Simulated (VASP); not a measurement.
# In16P16F (a cell with a defect) in VASP: notebook, part 2 of 2

VASP 6.6.1. Earlier steps stand in the parts before.

### Step 4. Single point, PBE

Input file INCAR:

```
ALGO     = Normal         # electronic algorithm
EDIFF    = 1E-6           # SCF threshold, eV
ENCUT    = 520            # plane-wave cutoff, eV
GGA      = PE             # functional
GGA_COMPAT= False        
ISIF     = 2              # what is computed and relaxed
ISMEAR   = -1             # smearing method
LASPH    = True           # aspherical terms in the spheres
LCHARG   = False          # write CHGCAR
LREAL    = Auto         
LWAVE    = False          # write WAVECAR
NBANDS   = 170            # bands
NELECT   = 294.0        
NELM     = 120            # most SCF steps
PREC     = Accurate       # precision mode
SIGMA    = 0.01           # smearing width, eV
```

Input file KPOINTS:

```
Automatic mesh
0
Gamma
  1 1 1
  0.25 0.25 0.25
```

Input file POSCAR:

```
In16P16F
1.0
   -5.9082634700      5.9082634700     -5.9082634700
    5.9082634700      5.9082634700      5.9082634700
    5.9082634700     -5.9082634700     -5.9082634700
In P F
16 16 1
Direct
   -0.0012800601     -0.0009529434      0.0034246319
    0.0001809801      0.2544921713      0.7489689528
   -0.0014933666      0.5095378509      0.4983585818
   -0.0008483917      0.7488017484      0.2601756532
    0.2351149663     -0.0152713370      0.7345742703
    0.2492022807      0.2539540233      0.4991682301
    0.2530132493      0.4986453188      0.2479121660
    0.2494081099      0.7504020641      0.0039720339
    0.5049065280      0.0005269355      0.4996541630
    0.4935277232      0.2448496144      0.2444790283
    0.4941691454      0.4955170967     -0.0061183570
    0.5038550258      0.7497487025      0.7493788782
    0.7491223586      0.0042319326      0.2493630021
    0.7453863848      0.2444114575     -0.0062423251
    0.7486173390      0.4994963307      0.7533314813
    0.7626377951      0.7492700972      0.4985605524
   -0.0005397439      0.0092081135      0.7583626608
   -0.0005487513      0.2539614512      0.4994681116
   -0.0006383790      0.4935636439      0.2430524270
   -0.0008612558      0.7500417263      0.0029309835
    0.2573412660      0.0083694847      0.4996020491
    0.2486377275      0.2498090695      0.2493288084
    0.2495460690      0.5008553361     -0.0003657048
    0.2566905354      0.7500444505      0.7574150474
    0.4994100084      0.0007087208      0.2498098291
    0.4975940540      0.2484589901     -0.0025905090
    0.4990990768      0.5002466350      0.7492960510
    0.5016688059      0.7500606707      0.4994233922
    0.7490190946     -0.0000520593     -0.0004692737
    0.7502192503      0.2507387376      0.7496594197
    0.7418516404      0.4930403352      0.4998703057
    0.7418901789      0.7509093105      0.2421048105
   -0.0003483722      0.7531984031      0.5014728433
```

Potentials or basis: VASP PAW PBE potentials, release 64 (In_d, P, F).

Launch:

```sh
cat potpaw_PBE.64/In_d/POTCAR potpaw_PBE.64/P/POTCAR potpaw_PBE.64/F/POTCAR > POTCAR
mpirun -np 1 vasp_std > vasp.out
```

OUTCAR:

```text
EDIFF = 1E-6
   ENCUT = 520
   GGA = PE
   ISIF = 2
   ISMEAR = -1
   LASPH = True
   LREAL = Auto
   NELECT = 294.0
   NELM = 120
   PREC = Accurate

 ion  position               nearest neighbor table
   1  0.999  0.999  0.003-  29 2.55  17 2.55  22 2.55  20 2.55
   2  0.000  0.254  0.749-  17 2.54  23 2.55  30 2.55  18 2.55
   3  0.999  0.510  0.498-  33 2.48  19 2.57  31 2.58  24 2.59  18 2.62   5 3.97  16 3.97   4 3.99

   4  0.999  0.749  0.260-  33 2.45  19 2.56  32 2.58  21 2.59  20 2.64   5 3.96  16 3.97   3 3.99
[... 18 lines left out ...]
  20  0.999  0.750  0.003-   1 2.55   8 2.56  15 2.56   4 2.64
  21  0.257  0.008  0.500-   6 2.54   9 2.56   5 2.57   4 2.59
  22  0.249  0.250  0.249-   7 2.54  10 2.54   6 2.54   1 2.55
[... 9 lines left out ...]
  32  0.742  0.751  0.242-  13 2.54  11 2.56  16 2.57   4 2.58
  33  1.000  0.753  0.501-   5 2.39  16 2.40   4 2.45   3 2.48

  LATTYP: Found a body centered cubic cell.
 ALAT       =    11.8165269400

  Lattice vectors:

 A1 = (  -5.9082634700,   5.9082634700,  -5.9082634700)
 A2 = (   5.9082634700,   5.9082634700,   5.9082634700)
 A3 = (   5.9082634700,  -5.9082634700,  -5.9082634700)

[... 220 lines left out ...]
  band No.  band energies     occupation
      1     -17.9180      2.00000
      2      -9.3106      2.00000
      3      -9.3104      2.00000
      4      -9.3095      2.00000
      5      -9.3087      2.00000
      6      -9.3081      2.00000
[... 151 lines left out ...]
    158       7.5848      0.00000
    159       7.6276      0.00000
 [bands above 159 left out]

------------------------ aborting loop because EDIFF is reached ----------------------------------------

  FORCE on cell =-STRESS in cart. coord.  units (eV):
  Direction    XX          YY          ZZ          XY          YZ          ZX
  --------------------------------------------------------------------------------------
  -------------------------------------------------------------------------------------
  Total        1.8813214      2.1275572      2.0870999     -0.0958488      1.8735278      0.5009862
  in kB        3.6537097      4.1319236      4.0533514     -0.1861478      3.6385737      0.9729640
  external PRESSURE =       3.9463282 kB  Pullay stress =       0.0000000 kB

 VOLUME and BASIS-vectors are now :
 -----------------------------------------------------------------------------
  energy-cutoff  :      520.00
  volume of cell :      824.97
      direct lattice vectors                 reciprocal lattice vectors
    -5.908263470  5.908263470 -5.908263470     0.000000000  0.084627235 -0.084627235
     5.908263470  5.908263470  5.908263470     0.084627235  0.084627235  0.000000000
     5.908263470 -5.908263470 -5.908263470     0.084627235  0.000000000 -0.084627235

 POSITION                                       TOTAL-FORCE (eV/Angst)
 -----------------------------------------------------------------------------------
      0.02217     11.78310     -0.01830         0.012663      0.007369     -0.000238
      5.92764     -2.92043     -2.92257         0.017738     -0.002146      0.006692
      0.05548      5.96549     -5.83339        -0.007395      0.005085     -0.020296
      0.05805      8.79018     -3.01632         0.006673      0.012451     -0.000421
      8.76897      2.86710      0.08886         0.001495      0.001048      0.005664
      2.97729      0.02356     -2.92114         0.005952      0.003251     -0.006359
[... 25 lines left out ...]
      1.48371      7.38943     -1.37713        -0.007361      0.002418      0.009552
      1.50672      7.39347     -4.41894        -0.009210     -0.003464     -0.004716
 -----------------------------------------------------------------------------------
    total drift:                                0.009477      0.008266      0.009674

  FREE ENERGIE OF THE ION-ELECTRON SYSTEM (eV)
  ---------------------------------------------------
  free  energy   TOTEN  =      -140.8373812378 eV

  energy  without entropy=     -140.8023406839  energy(sigma->0) =     -140.81986096
```

OSZICAR:

```text
N       E                     dE             d eps       ncg     rms          rms(c)
DAV:   1     0.355357144341E+04    0.35536E+04   -0.12429E+05   340   0.200E+03
DAV:   2     0.576419149145E+03   -0.29772E+04   -0.29242E+04   340   0.564E+02
DAV:   3    -0.695278737230E+02   -0.64595E+03   -0.61255E+03   364   0.253E+02
[... 11 lines left out ...]
DAV:  15    -0.140837238681E+03   -0.26406E-03   -0.32269E-03   400   0.261E-01    0.125E-01
DAV:  16    -0.140837369619E+03   -0.13094E-03   -0.78919E-04   448   0.134E-01    0.394E-02
DAV:  17    -0.140837377729E+03   -0.81104E-05   -0.11966E-04   464   0.474E-02    0.202E-02
DAV:  18    -0.140837380734E+03   -0.30046E-05   -0.21127E-05   464   0.187E-02    0.222E-02
DAV:  19    -0.140837381238E+03   -0.50414E-06   -0.38896E-06   288   0.739E-03
   1 F= -.14083738E+03 E0= -.14081986E+03  d E =-.350406E-01
```

stdout:

```text
POSCAR found type information on POSCAR InP F
 POSCAR found :  3 types and      33 ions
 scaLAPACK will be used
 LDA part: xc-table for (Slater+PW92), standard interpolation
 POSCAR, INCAR and KPOINTS ok, starting setup
 FFT: planning ... GRIDC
 FFT: planning ... GRID_SOFT
 FFT: planning ... GRID
 WAVECAR not read
 entering main loop
 the old and the new charge density differ
 old charge density:   295.00000 new  294.00000
    0.265E+01
```

It took 14 min on 1 thread of Intel Xeon 8259CL, shared host; peak memory 1 GiB.

What came out:

```
Free energy   : -140.8374 eV
Largest force : 0.022 eV/Å
```

Forces on the atoms (eV/Å):
```
In   0.013  0.007  0.000
In   0.018 -0.002  0.007
In  -0.007  0.005 -0.020
In   0.007  0.012  0.000
In   0.001  0.001  0.006
In   0.006  0.003 -0.006
In   0.010 -0.001 -0.011
In   0.004  0.003 -0.012
In   0.014  0.004 -0.002
In   0.002 -0.002 -0.006
In   0.002 -0.019 -0.004
In   0.007  0.001 -0.013
In  -0.001  0.005  0.012
In   0.016 -0.006  0.012
In   0.000  0.008 -0.010
In   0.002 -0.009 -0.005
P    0.011 -0.001 -0.004
P   -0.004  0.004  0.008
P   -0.011 -0.002  0.001
P   -0.006 -0.003  0.008
P   -0.003  0.008 -0.002
P   -0.004  0.002  0.011
P   -0.007 -0.001  0.005
P   -0.006 -0.002  0.007
P   -0.009  0.000  0.002
P   -0.004  0.001 -0.006
P   -0.008  0.000  0.004
P   -0.010 -0.005  0.016
P   -0.007  0.000 -0.011
P   -0.009 -0.005  0.005
P   -0.001 -0.006  0.008
P   -0.007  0.002  0.010
F   -0.009 -0.003 -0.005
```

Levels at points of the mesh, in eV from the Fermi level:
```csv
k point,band 144,band 145,band 146,band 147,band 148,band 149,band 150,band 151
"(0.25, 0.25, 0.25)",-0.06,-0.06,-0.02,-0.01,0.00,2.26,2.27,2.27
```

Caveat: the k points lie up to 0.75 Å⁻¹ apart; the cell carries a net charge on a neutralising background, which shifts energy and pressure; the cell is charged against a uniform background, so pressure and absolute levels hang on convention; spin-orbit coupling is left out, which moves the levels of the heavy elements.

### Step 5. Single point, PBE

Input file INCAR:

```
SYSTEM = In16P16F
PREC = Accurate ; ENCUT = 520
EDIFF = 1E-6 ; ISMEAR = -1
SIGMA = 0.01 ; LREAL = Auto
LASPH = .TRUE. ; NELM = 120
ALGO = Normal ; ISIF = 2
LWAVE = .FALSE. ; LCHARG = .FALSE.
GGA = PE ; NELECT = 296.0
NBANDS = 170 ; GGA_COMPAT = .FALSE.
```

KPOINTS is that of step 4.

Input file POSCAR:

```
In16P16F
1.0
   -5.9082634705      5.9082634705     -5.9082634705
    5.9082634705      5.9082634705      5.9082634705
    5.9082634705     -5.9082634705     -5.9082634705
In P F
16 16 1
Direct
   -0.0001642543     -0.0008029220      0.0033966673
   -0.0006627978      0.2521622061      0.7503291708
   -0.0003983623      0.5116555527      0.5006243338
   -0.0008797882      0.7493698061      0.2617669233
    0.2373914845     -0.0121512065      0.7386241054
    0.2490288075      0.2519438720      0.5006647889
    0.2519824898      0.4995043500      0.2506559616
    0.2492798692      0.7492162552      0.0030518340
    0.5017806469     -0.0010079768      0.5005553038
    0.4968925888      0.2469654539      0.2477858209
    0.4972839557      0.4964930294     -0.0016189921
    0.5021064860      0.7495924031      0.7503223686
    0.7495983787      0.0025311974      0.2512338873
    0.7467993321      0.2465945762     -0.0019723746
    0.7494545681      0.4997586321      0.7533762252
    0.7610589334      0.7493094593      0.5006577848
   -0.0008355878      0.0064686810      0.7575206719
   -0.0005051872      0.2543288146      0.5006955346
   -0.0007614172      0.4925235810      0.2434370596
   -0.0004251955      0.7492263936      0.0048841079
    0.2560350247      0.0061358716      0.5002575666
    0.2495721602      0.2495383736      0.2508094882
    0.2496473437      0.4993398790      0.0005232595
    0.2565781125      0.7498078948      0.7576264154
    0.4991266927     -0.0005826979      0.2505919357
    0.4950179401      0.2446544518     -0.0039745095
    0.4992142180      0.4994847495      0.7507062312
    0.5037255197      0.7492704986      0.5004284785
    0.7497295186     -0.0007206270      0.0009160911
    0.7491945305      0.2493926794      0.7504304325
    0.7425136631      0.4924978410      0.5006378717
    0.7426173912      0.7496428788      0.2438799350
   -0.0007992721      0.7495178663      0.5008939386
```

Potentials or basis: VASP PAW PBE potentials, release 64 (In_d, P, F).

Launch:

```sh
cat potpaw_PBE.64/In_d/POTCAR potpaw_PBE.64/P/POTCAR potpaw_PBE.64/F/POTCAR > POTCAR
mpirun -np 1 vasp_std > vasp.out
```

OUTCAR:

```text
SYSTEM = In16P16F
   PREC = Accurate
   ENCUT = 520
   EDIFF = 1E-6
   ISMEAR = -1
   LREAL = Auto
   LASPH = .TRUE.
   NELM = 120
   ISIF = 2
   GGA = PE
   NELECT = 296.0

 ion  position               nearest neighbor table
   1  1.000  0.999  0.003-  17 2.54  22 2.55  29 2.55  20 2.56
   2  0.999  0.252  0.750-  17 2.54  23 2.55  30 2.55  18 2.56
   3  1.000  0.512  0.501-  33 2.43  19 2.57  24 2.57  31 2.57  18 2.63   5 3.98  16 3.98   4 3.98

   4  0.999  0.749  0.262-  33 2.45  32 2.57  21 2.57  19 2.57  20 2.63   3 3.98   5 3.98  16 3.99
[... 18 lines left out ...]
  20  1.000  0.749  0.005-   8 2.56  15 2.56   1 2.56   4 2.63
  21  0.256  0.006  0.500-   6 2.54   9 2.54   5 2.57   4 2.57
  22  0.250  0.250  0.251-   1 2.55  10 2.55   7 2.55   6 2.55
[... 9 lines left out ...]
  32  0.743  0.750  0.244-  11 2.54  13 2.54   4 2.57  16 2.57
  33  0.999  0.750  0.501-   3 2.43  16 2.44   5 2.44   4 2.45

  LATTYP: Found a body centered cubic cell.
 ALAT       =    11.8165269410

  Lattice vectors:

 A1 = (  -5.9082634705,   5.9082634705,  -5.9082634705)
 A2 = (   5.9082634705,   5.9082634705,   5.9082634705)
[... 220 lines left out ...]

 k-point     1 :       0.2500    0.2500    0.2500
  band No.  band energies     occupation
      1     -17.7606      2.00000
      2      -9.3379      2.00000
      3      -9.3371      2.00000
      4      -9.3365      2.00000
      5      -9.3261      2.00000
      6      -9.3255      2.00000
[... 152 lines left out ...]
    159       7.5819      0.00000
    160       7.5826      0.00000
 [bands above 160 left out]

------------------------ aborting loop because EDIFF is reached ----------------------------------------

  FORCE on cell =-STRESS in cart. coord.  units (eV):
  Direction    XX          YY          ZZ          XY          YZ          ZX
  --------------------------------------------------------------------------------------
  -------------------------------------------------------------------------------------
  Total       21.7870579     21.7734591     21.8111051      0.0230078     -0.0292593      0.0191823
  in kB       42.3125907     42.2861804     42.3592927      0.0446834     -0.0568244      0.0372539
  external PRESSURE =      42.3193546 kB  Pullay stress =       0.0000000 kB

 VOLUME and BASIS-vectors are now :
 -----------------------------------------------------------------------------
  energy-cutoff  :      520.00
  volume of cell :      824.97
      direct lattice vectors                 reciprocal lattice vectors
    -5.908263470  5.908263470 -5.908263470     0.000000000  0.084627235 -0.084627235
     5.908263470  5.908263470  5.908263470     0.084627235  0.084627235  0.000000000
     5.908263470 -5.908263470 -5.908263470     0.084627235  0.000000000 -0.084627235

 POSITION                                       TOTAL-FORCE (eV/Angst)
 -----------------------------------------------------------------------------------
      0.01629     11.79074     -0.02384        -0.007773     -0.002983      0.005954
      0.01864      2.96105     -8.84765        -0.004470     -0.002697     -0.002112
      0.07491      5.97109     -5.84073        -0.017127     -0.008792     -0.011735
      0.07100      8.78395     -3.02218        -0.003033      0.013684     -0.005945
      8.79789      2.87506      0.06991         0.003631      0.012744     -0.010423
      2.97528      0.00182     -2.94084         0.000025     -0.001611     -0.006767
[... 25 lines left out ...]
      1.48242      7.37576     -1.39940         0.002044     -0.002386      0.009181
      1.48422      7.37248     -4.43461        -0.014519      0.010956      0.003184
 -----------------------------------------------------------------------------------
    total drift:                                0.036425     -0.027947     -0.013386

  FREE ENERGIE OF THE ION-ELECTRON SYSTEM (eV)
  ---------------------------------------------------
  free  energy   TOTEN  =      -131.7218208352 eV

  energy  without entropy=     -131.7218208352  energy(sigma->0) =     -131.72182084
```

OSZICAR:

```text
N       E                     dE             d eps       ncg     rms          rms(c)
DAV:   1     0.360534707511E+04    0.36053E+04   -0.12510E+05   340   0.202E+03
DAV:   2     0.594268275913E+03   -0.30111E+04   -0.29603E+04   340   0.568E+02
DAV:   3    -0.643188960664E+02   -0.65859E+03   -0.62910E+03   372   0.256E+02
DAV:   4    -0.137387443857E+03   -0.73069E+02   -0.71809E+02   432   0.787E+01
DAV:   5    -0.139957269148E+03   -0.25698E+01   -0.25479E+01   448   0.145E+01    0.272E+01
DAV:   6    -0.131978020063E+03    0.79792E+01   -0.20307E+01   448   0.214E+01    0.143E+01
DAV:   7    -0.131742106503E+03    0.23591E+00   -0.84822E+00   512   0.680E+00    0.542E+00
DAV:   8    -0.131691360425E+03    0.50746E-01   -0.88030E-01   464   0.439E+00    0.409E+00
DAV:   9    -0.131707372807E+03   -0.16012E-01   -0.11490E-01   416   0.118E+00    0.191E+00
DAV:  10    -0.131721655386E+03   -0.14283E-01   -0.59565E-02   456   0.727E-01    0.519E-01
DAV:  11    -0.131720146248E+03    0.15091E-02   -0.17745E-02   432   0.559E-01    0.317E-01
DAV:  12    -0.131722284779E+03   -0.21385E-02   -0.19923E-02   456   0.278E-01    0.260E-01
DAV:  13    -0.131721596122E+03    0.68866E-03   -0.49001E-03   440   0.214E-01    0.766E-02
DAV:  14    -0.131721830373E+03   -0.23425E-03   -0.29187E-03   456   0.854E-02    0.510E-02
DAV:  15    -0.131721820770E+03    0.96035E-05   -0.12561E-04   376   0.280E-02    0.379E-02
DAV:  16    -0.131721818338E+03    0.24316E-05   -0.11119E-04   312   0.211E-02    0.152E-02
DAV:  17    -0.131721820374E+03   -0.20364E-05   -0.18947E-05   320   0.101E-02    0.113E-02
DAV:  18    -0.131721820835E+03   -0.46081E-06   -0.14670E-06   248   0.383E-03
   1 F= -.13172182E+03 E0= -.13172182E+03  d E =-.162115E-12
```

stdout:

```text
POSCAR found type information on POSCAR InP F
 POSCAR found :  3 types and      33 ions
 scaLAPACK will be used
 LDA part: xc-table for (Slater+PW92), standard interpolation
 POSCAR, INCAR and KPOINTS ok, starting setup
 FFT: planning ... GRIDC
 FFT: planning ... GRID_SOFT
 FFT: planning ... GRID
 WAVECAR not read
 entering main loop
 the old and the new charge density differ
 old charge density:   295.00000 new  296.00000
    0.272E+01
```

Run time: 13 min. Hardware: 1 thread of Intel Xeon 8259CL, shared host; peak memory 1 GiB.

Results:

```
Free energy   : -131.7218 eV
Largest force : 0.023 eV/Å
```

Forces on the atoms (eV/Å):
```
In  -0.008 -0.003  0.006
In  -0.004 -0.003 -0.002
In  -0.017 -0.009 -0.012
In  -0.003  0.014 -0.006
In   0.004  0.013 -0.010
In   0.000 -0.002 -0.007
In   0.016  0.004  0.008
In  -0.004  0.006  0.006
In   0.009 -0.002  0.002
In   0.002  0.001 -0.008
In   0.001  0.000  0.004
In   0.010 -0.006  0.001
In  -0.004 -0.001 -0.011
In   0.004 -0.013  0.010
In  -0.002 -0.005  0.007
In   0.006 -0.008  0.014
P    0.004  0.001 -0.007
P   -0.002 -0.005  0.003
P    0.005  0.006 -0.005
P    0.005  0.000  0.006
P    0.002  0.007 -0.001
P    0.000  0.000  0.003
P    0.003 -0.007 -0.005
P   -0.003 -0.001  0.000
P   -0.003  0.003 -0.006
P   -0.002  0.002  0.005
P   -0.004  0.003 -0.007
P   -0.004  0.003 -0.001
P   -0.001  0.002  0.007
P    0.005 -0.002 -0.007
P   -0.004 -0.006  0.000
P    0.002 -0.002  0.009
F   -0.015  0.011  0.003
```

Levels at points of the mesh, in eV from the Fermi level:
| k point | band 145 | band 146 | band 147 | band 148 | band 149 | band 150 | band 151 | band 152 |
| --- | --- | --- | --- | --- | --- | --- | --- | --- |
| (0.25, 0.25, 0.25) | -0.40 | -0.30 | -0.30 | -0.30 | 1.89 | 1.90 | 1.90 | 1.94 |

Caveat: the k points lie up to 0.75 Å⁻¹ apart; the cell carries a net charge on a neutralising background, which shifts energy and pressure; the cell is charged against a uniform background, so pressure and absolute levels hang on convention; spin-orbit coupling is left out, which moves the levels of the heavy elements.
